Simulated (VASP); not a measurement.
# RbTaSb3 (Pm-3m) in VASP: single point with PBE

Aim: the single point of RbTaSb3 with PBE.

Program: VASP 6.6.1. These are calculated values, not measurements. Logs are shortened: lines on timing, memory, paths and dates and some standing lists are left out, and cuts for length are marked.

## 1. The cell of the first run

Symmetry: Pm-3m, No. 221, cubic system. The conventional cell has a = 4.998 Å, b = 4.998 Å, c = 4.998 Å, α = 90.00°, β = 90.00°, γ = 90.00°. Within 4.6 Å of Rb (site symmetry m-3m) lie 12 Sb at 3.53 Å and 8 Ta at 4.33 Å. Sb (site symmetry 4/mmm) has 2 Ta at 2.50 Å within 3.3 Å. Within 3.3 Å of Ta (site symmetry m-3m) lie 6 Sb at 2.50 Å.

## 2. Single point, PBE

POSCAR reads:

```
RbTaSb3
1.0
    4.9976220000      0.0000000000      0.0000000000
    0.0000000000      4.9976220000      0.0000000000
    0.0000000000      0.0000000000      4.9976220000
Rb Sb Ta
1 3 1
Direct
    0.0000000000      0.0000000000      0.0000000000
    0.5000000000      0.5000000000      0.0000000000
    0.0000000000      0.5000000000      0.5000000000
    0.5000000000      0.0000000000      0.5000000000
    0.5000000000      0.5000000000      0.5000000000
```

INCAR.step1 reads:

```
SYSTEM = RbTaSb3
ALGO = Normal
EDIFF = 1E-6
ENCUT = 400
GGA = PE
GGA_COMPAT = .FALSE.
ISIF = 2
ISMEAR = -1
LASPH = .TRUE.
LCHARG = .TRUE.
LMAXMIX = 4
LORBIT = 11
LREAL = .FALSE.
LWAVE = .FALSE.
NBANDS = 26
NEDOS = 2001
NELM = 120
PREC = Accurate
SIGMA = 0.1
```

KPOINTS.step1 reads:

```
k-points
0
G
  7 7 7
  0 0 0
```

INCAR.step2 reads:

```
SYSTEM = RbTaSb3
ALGO = Normal
EDIFF = 1E-6
ENCUT = 400
GGA = PE
GGA_COMPAT = .FALSE.
ICHARG = 11
ISIF = 2
ISMEAR = -5
LASPH = .TRUE.
LCHARG = .FALSE.
LMAXMIX = 4
LORBIT = 10
LREAL = .FALSE.
LWAVE = .FALSE.
NBANDS = 26
NEDOS = 2001
NELM = 120
PREC = Accurate
SIGMA = 0.1
```

KPOINTS.step2 reads:

```
k-points
0
G
  11 11 11
  0 0 0
```

Potentials or basis: VASP PAW PBE potentials, release 64 (Rb_sv, Sb, Ta_pv).

On the command line:

```sh
$ cat potpaw_PBE.64/Rb_sv/POTCAR potpaw_PBE.64/Sb/POTCAR potpaw_PBE.64/Ta_pv/POTCAR > POTCAR
$ cp INCAR.step1 INCAR
$ cp KPOINTS.step1 KPOINTS
$ mpirun -np 1 vasp_std > vasp.out
$ cp INCAR.step2 INCAR
$ cp KPOINTS.step2 KPOINTS
$ mpirun -np 1 vasp_std > vasp.out
```

OUTCAR:

```text
SYSTEM = RbTaSb3
   EDIFF = 1E-6
   ENCUT = 400
   GGA = PE
   ICHARG = 11
   ISIF = 2
   ISMEAR = -5
   LASPH = .TRUE.
   LORBIT = 10
   LREAL = .FALSE.
   NELM = 120
   PREC = Accurate

 ion  position               nearest neighbor table
   1  0.000  0.000  0.000-   2 3.53   3 3.53   4 3.53   3 3.53   4 3.53   2 3.53   3 3.53   3 3.53
                             2 3.53   4 3.53   4 3.53   2 3.53   5 4.33   5 4.33   5 4.33   5 4.33
   2  0.500  0.500  0.000-   5 2.50   5 2.50   4 3.53   1 3.53   3 3.53   4 3.53   3 3.53   1 3.53
                             4 3.53   4 3.53   1 3.53   3 3.53   3 3.53   1 3.53
   3  0.000  0.500  0.500-   5 2.50   5 2.50   4 3.53   1 3.53   1 3.53   2 3.53   1 3.53   4 3.53
                             1 3.53   2 3.53   4 3.53   2 3.53   2 3.53   4 3.53
   4  0.500  0.000  0.500-   5 2.50   5 2.50   3 3.53   1 3.53   1 3.53   2 3.53   2 3.53   3 3.53
                             2 3.53   2 3.53   1 3.53   3 3.53   1 3.53   3 3.53
   5  0.500  0.500  0.500-   2 2.50   3 2.50   4 2.50   2 2.50   4 2.50   3 2.50   1 4.33   1 4.33
                             1 4.33   1 4.33   1 4.33   1 4.33   1 4.33   1 4.33

  LATTYP: Found a simple cubic cell.
 ALAT       =     4.9976220000

  Lattice vectors:

 A1 = (   4.9976220000,   0.0000000000,   0.0000000000)
 A2 = (   0.0000000000,   4.9976220000,   0.0000000000)
 A3 = (   0.0000000000,   0.0000000000,   4.9976220000)

Analysis of symmetry for initial positions (statically):
=====================================================================
 Subroutine PRICEL returns:
 Original cell was already a primitive cell.

 Routine SETGRP: Setting up the symmetry group for a
 simple cubic supercell.

 Subroutine GETGRP returns: Found 48 space group operations
 (whereof 48 operations were pure point group operations)
 out of a pool of 48 trial point group operations.

The static configuration has the point symmetry O_h .

Analysis of symmetry for dynamics (positions and initial velocities):
=====================================================================
 Subroutine PRICEL returns:
 Original cell was already a primitive cell.

 Routine SETGRP: Setting up the symmetry group for a
 simple cubic supercell.

 Subroutine GETGRP returns: Found 48 space group operations
 (whereof 48 operations were pure point group operations)
 out of a pool of 48 trial point group operations.

The dynamic configuration has the point symmetry O_h .

 Subroutine INISYM returns: Found 48 space group operations
 (whereof 48 operations are pure point group operations),
 and found     1 'primitive' translations

----------------------------------------------------------------------------------------

                                     Primitive cell

  volume of cell :     124.8217

  direct lattice vectors                    reciprocal lattice vectors
     4.997622000  0.000000000  0.000000000     0.200095165  0.000000000  0.000000000
     0.000000000  4.997622000  0.000000000     0.000000000  0.200095165  0.000000000
     0.000000000  0.000000000  4.997622000     0.000000000  0.000000000  0.200095165

  length of vectors
     4.997622000  4.997622000  4.997622000     0.200095165  0.200095165  0.200095165

  position of ions in fractional coordinates (direct lattice)
     0.000000000  0.000000000  0.000000000
     0.500000000  0.500000000  0.000000000
     0.000000000  0.500000000  0.500000000
     0.500000000  0.000000000  0.500000000
     0.500000000  0.500000000  0.500000000

  ion indices of the primitive-cell ions
   primitive index   ion index
                 1           1
                 2           2
                 3           3
                 4           4
                 5           5

----------------------------------------------------------------------------------------

 KPOINTS: k-points

Automatic generation of k-mesh.
 Grid dimensions read from file:
 generate k-points for:   11   11   11

 Generating k-lattice:

  Cartesian coordinates                     Fractional coordinates (reciprocal lattice)
     0.018190470  0.000000000  0.000000000     0.090909091  0.000000000  0.000000000
     0.000000000  0.018190470  0.000000000     0.000000000  0.090909091  0.000000000
     0.000000000  0.000000000  0.018190470     0.000000000  0.000000000  0.090909091

  Length of vectors
     0.018190470  0.018190470  0.018190470

  Shift w.r.t. Gamma in fractional coordinates (k-lattice)
     0.000000000  0.000000000  0.000000000

 TETIRR: Found    651 inequivalent tetrahedra from     7986

 Subroutine IBZKPT returns following result:
 ===========================================

 Found     56 irreducible k-points:

 Following reciprocal coordinates:
            Coordinates               Weight
  0.000000  0.000000  0.000000      1.000000
  0.090909  0.000000  0.000000      6.000000
  0.181818  0.000000  0.000000      6.000000
  0.272727  0.000000  0.000000      6.000000
  0.363636  0.000000  0.000000      6.000000
  0.454545  0.000000  0.000000      6.000000
[... 16 lines left out ...]
  0.181818  0.090909  0.090909     24.000000
  0.272727  0.090909  0.090909     24.000000
 [... further k-points ...]
   k-points           NKPTS =     56   k-points in BZ     NKDIM =     56   number of bands    NBANDS=     26
   number of dos      NEDOS =   2001   number of ions     NIONS =      5
   total plane-waves  NPLWV =  46656
   dimension x,y,z NGX =    36 NGY =   36 NGZ =   36
   dimension x,y,z NGXF=    72 NGYF=   72 NGZF=   72
   ions per type =               1   3   1
   NGX,Y,Z   is equivalent  to a cutoff of  11.98, 11.98, 11.98 a.u.
   NGXF,Y,Z  is equivalent  to a cutoff of  23.95, 23.95, 23.95 a.u.
 SYSTEM =  RbTaSb3
   PREC   = accura    normal or accurate (medium, high low for compatibility)
   ISTART =      0    job   : 0-new  1-cont  2-samecut
   ICHARG =     11    charge: 1-file 2-atom 10-const
   ISPIN  =      1    spin polarized calculation?
   LNONCOLLINEAR =      F non collinear calculations
   LSORBIT =      F    spin-orbit coupling
   LASPH  =      T    aspherical Exc in radial PAW
   ENCUT  =  400.0 eV  29.40 Ry    5.42 a.u.   8.15  8.15  8.15*2*pi/ulx,y,z
   NELM   =    120;   NELMIN=  2; NELMDL=  0     # of ELM steps
   EDIFF  = 0.1E-05   stopping-criterion for ELM
   LREAL  =      F    real-space projection
   EDIFFG = 0.1E-04   stopping-criterion for IOM
   NSW    =      0    number of steps for IOM
   IBRION =     -1    ionic relax: 0-MD 1-quasi-New 2-CG
   NFREE  =      0    steps in history (QN), initial steepest desc. (CG)
   ISIF   =      2    stress and relaxation
   ISYM   =      2    0-nonsym 1-usesym 2-fastsym
   POTIM  = 0.5000    time-step for ionic-motion
   TEBEG  =    0.0;   TEEND  =   0.0 temperature during run
   PSTRESS=    0.0 pullay stress
   NELECT =      35.0000    total number of electrons
   NUPDOWN=      -1.0000    fix difference up-down
   EMIN   =  10.00;   EMAX   =-10.00  energy-range for DOS
   EFERMI =   0.00;   METHOD = LEGACY
   ISMEAR =    -5;   SIGMA  =   0.10  broadening in eV -4-tet -1-fermi 0-gaus
   EFERMI_NEDOS =   21; number of points for ismear=-14 and -15
   IALGO  =     38    algorithm
   IMIX   =      4    mixing-type and parameters
     AMIX     =   0.40;   BMIX     =  1.00
     AMIX_MAG =   1.60;   BMIX_MAG =  1.00
  volume/ion in A,a.u.               =      24.96       168.47
  Fermi-wavevector in a.u.,A,eV,Ry     =   1.071521  2.024881 15.621634  1.148158
  Thomas-Fermi vector in A             =   2.207264
   LORBIT       =     10    0 simple, 1 ext, 2 COOP (PROOUT), +10 PAW based schemes
   GGA     = PE    functional components
   LHFCALC =     F    Hartree Fock is set to
   AEXX    =    0.0000 exact exchange contribution
   IVDW    =     0    specifies the selected vdW correction
   LEPSILON=     F    determine dielectric tensor
   LRPA    =     F    only Hartree local field effects (RPA)
 non-spin polarized calculation
 Fermi weights with tetrahedron method with Bloechl corrections
  energy-cutoff  :      400.00
  volume of cell :      124.82
 maximum number of plane-waves:      2301
 NGX is ok and might be reduce to    36

 number of electron      35.0000001 magnetization

 Free energy of the ion-electron system (eV)
  ---------------------------------------------------
  ext. energy  EPLUGINS =         0.00000000
  ---------------------------------------------------
  free energy    TOTEN  =       -22.55861398 eV

  energy without entropy =      -22.55861398  energy(sigma->0) =      -22.55861398

 E-fermi :   7.2311     XC(G=0): -10.2150

 val. band max:        7.4332120128   @ k =   0.1818   0.1818   0.1818
 cond. band min:       7.0912113212   @ k =   0.4545   0.1818   0.0000
 fundamental gap:     -0.3420006916
 Fermi energy:         7.2310809227

 k-point     1 :       0.0000    0.0000    0.0000
  band No.  band energies     occupation
      1     -27.4475      2.00000
      2     -27.4475      2.00000
      3     -27.4475      2.00000
      4     -20.2683      2.00000
      5      -5.0290      2.00000
      6      -4.5444      2.00000
[... 18 lines left out ...]
     25       9.2310      0.00000
     26      11.4965      0.00000

 k-point     2 :       0.0909    0.0000    0.0000
  band No.  band energies     occupation
      1     -27.4473      2.00000
      2     -27.4473      2.00000
      3     -27.4457      2.00000
      4     -20.2680      2.00000
      5      -5.0659      2.00000
      6      -4.5419      2.00000
[... 18 lines left out ...]
     25       9.3895      0.00000
[... 608 lines left out ...]
     25      10.2498      0.00000
     26      12.0431      0.00000

 k-point    24 :       0.2727    0.0909    0.0909
  band No.  band energies     occupation
      1     -27.4445      2.00000
      2     -27.4445      2.00000
      3     -27.4344      2.00000
      4     -20.2659      2.00000
      5      -5.1850      2.00000
      6      -4.5792      2.00000
[... 18 lines left out ...]
     25      10.9492      0.00000
     26      11.8639      0.00000

 [... further k-points ...]

------------------------ aborting loop because EDIFF is reached ----------------------------------------

  FORCE on cell =-STRESS in cart. coord.  units (eV):
  Direction    XX          YY          ZZ          XY          YZ          ZX
  --------------------------------------------------------------------------------------
  -------------------------------------------------------------------------------------
  Total       19.4688527     19.4688527     19.4688527     -0.0000000      0.0000000     -0.0000000
  in kB      249.8968193    249.8968193    249.8968193     -0.0000000      0.0000000     -0.0000000
  external PRESSURE =     249.8968193 kB  Pullay stress =       0.0000000 kB

 VOLUME and BASIS-vectors are now :
 -----------------------------------------------------------------------------
  energy-cutoff  :      400.00
  volume of cell :      124.82
      direct lattice vectors                 reciprocal lattice vectors
     4.997622000  0.000000000  0.000000000     0.200095165  0.000000000  0.000000000
     0.000000000  4.997622000  0.000000000     0.000000000  0.200095165  0.000000000
     0.000000000  0.000000000  4.997622000     0.000000000  0.000000000  0.200095165

 POSITION                                       TOTAL-FORCE (eV/Angst)
 -----------------------------------------------------------------------------------
      0.00000      0.00000      0.00000         0.000000      0.000000      0.000000
      2.49881      2.49881      0.00000         0.000000      0.000000      0.000000
      0.00000      2.49881      2.49881         0.000000      0.000000      0.000000
      2.49881      0.00000      2.49881         0.000000      0.000000      0.000000
      2.49881      2.49881      2.49881         0.000000      0.000000      0.000000
 -----------------------------------------------------------------------------------
    total drift:                                0.000000      0.000000      0.000000

  FREE ENERGIE OF THE ION-ELECTRON SYSTEM (eV)
  ---------------------------------------------------
  free  energy   TOTEN  =       -22.5586139832 eV

  energy  without entropy=      -22.5586139832  energy(sigma->0) =      -22.55861398

 total charge

# of ion       s       p       d       tot
------------------------------------------
    1        1.951   5.337   0.069   7.357
    2        1.187   1.359   0.056   2.602
    3        1.187   1.359   0.056   2.602
    4        1.187   1.359   0.056   2.602
    5        0.355   6.254   2.804   9.413
--------------------------------------------------
tot          5.866  15.669   3.041  24.575
```

Wall time 92 s (1 thread of Intel Xeon Platinum 8259CL at 2.50GHz (Skylake/Cascade Lake), shared host); peak memory 0.27 GiB.

What came out:

| Item | Value |
| --- | --- |
| Valence electrons inside the program's atomic spheres | Rb 7.36; Sb 2.60; Ta 9.41 |

Caveat: spin-orbit coupling is left out, which moves the levels of the heavy elements; an odd number of electrons without spin polarisation forces a metal; a magnetic or distorted state may lie lower.
